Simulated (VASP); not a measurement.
A run of VASP 6.6.1 is set up as follows.

Contents of INCAR:

```
ALGO = Normal
EDIFF = 1E-6
ENCUT = 500
GGA = PS
GGA_COMPAT = F
ISIF = 2
ISMEAR = 0
LASPH = T
LCHARG = F
LREAL = F
LWAVE = F
NBANDS = 19
NELM = 120
PREC = Accurate
SIGMA = 0.1
```

File KPOINTS:

```
k-points
0
Gamma
  6 6 6
```

Contents of POSCAR:

```
Cd
1.0
    1.6357964614      0.9444275273      4.6097612019
   -1.6357964614      0.9444275273      4.6097612019
    0.0000000000     -1.8888550547      4.6097612019
Cd
2
Direct
    0.2499624834      0.2499624834      0.2499624834
    0.7500375166      0.7500375166      0.7500375166
```

Potentials or basis: VASP PAW PBE potentials, release 64 (Cd).

Run with:

```console
$ cat potpaw_PBE.64/Cd/POTCAR > POTCAR
$ mpirun -np 1 vasp_std > vasp.out
```

(1) Estimate the pressure.

(2) Estimate the largest force.

(3) Estimate the band gap on the k mesh.

## Answers

(1) 0.4 GPa.

(2) 0.006 eV/Å.

(3) zero (bands 12 and 13 overlap by 1.84 eV).

Caveat: the k points lie up to 0.38 Å⁻¹ apart, too coarse for converged energies and pressures of a metal; the PAW data sets were made with another functional, which shifts forces and pressure a little.

Cost: the PBEsol single point behind this (2 atoms in its input) took 23 s of wall time on one MPI rank of Intel Xeon 8481C. The host was shared with other jobs, which can slow a run.
